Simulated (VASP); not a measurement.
Runs of VASP 6.6.1 on C. The structure is that of space group Im-3m (No. 229), or close to it. The cells are those of the table. 

```csv
task,level,potentials or basis,cell,cutoff (eV),gap on the mesh (eV),pressure (GPa)
single point,r2SCAN,"VASP PAW PBE potentials, release 64 (C)","a = 2.051 Å, angles 109.5°, 1 atom",660,none,(a)
single point,LDA,"VASP PAW LDA potentials, release 64 (C)","a = 2.051 Å, angles 109.5°, 1 atom",600,none,-11.2
single point,PBEsol,"VASP PAW PBE potentials, release 64 (C)","a = 2.051 Å, angles 109.5°, 1 atom",600,none,-7.5
relaxation of cell and atoms,revPBE,"VASP PAW PBE potentials, release 64 (C)","relaxed from a = 2.436 Å, angles 109.5°, 1 atom",600,none,0.0
electric field gradients,LDA,"VASP PAW LDA potentials, release 64 (C)","a = 2.051 Å, angles 109.5°, 1 atom",520,none,-11.0
electric field gradients,r2SCAN,"VASP PAW PBE potentials, release 64 (C)","a = 2.051 Å, angles 109.5°, 1 atom",580,none,3.3
single point,PBE,"VASP PAW PBE potentials, release 64 (C)","a = 2.051 Å, angles 109.5°, 1 atom",600,none,-0.1
single point,revPBE,"VASP PAW PBE potentials, release 64 (C)","a = 2.061 Å, angles 109.5°, 1 atom",600,none,(b)
```

Alike in all rows: no spin polarisation; k mesh 16 × 16 × 16; smearing fermi-dirac 0.03 eV.

Problem. Estimate the missing entries.

Solution. (a) 3.1; (b) -0.2.

Caveats: the PAW data sets were made with another functional, which shifts forces and pressure a little (at least some runs); the cell stands under tension (at least some runs); the cell stands under pressure (at least some runs).

A gap of «none» marks levels without a gap at the run's occupations.

Run times: 8 timed runs behind this needed 2.2 to 51 s of wall time each (median 3.8 s), on one MPI rank of Intel Xeon 8481C. For example: PBEsol single point, 2.2 s; revPBE single point, 2.4 s; LDA single point, 3.3 s; PBE single point, 4 s; r2SCAN single point, 26 s; revPBE cell relaxation, 51 s. Launch command: `mpirun -np 1 vasp_std > vasp.out`. The times give a sense of scale, and aren't a controlled comparison. The hosts were shared with other jobs, which can slow a run.
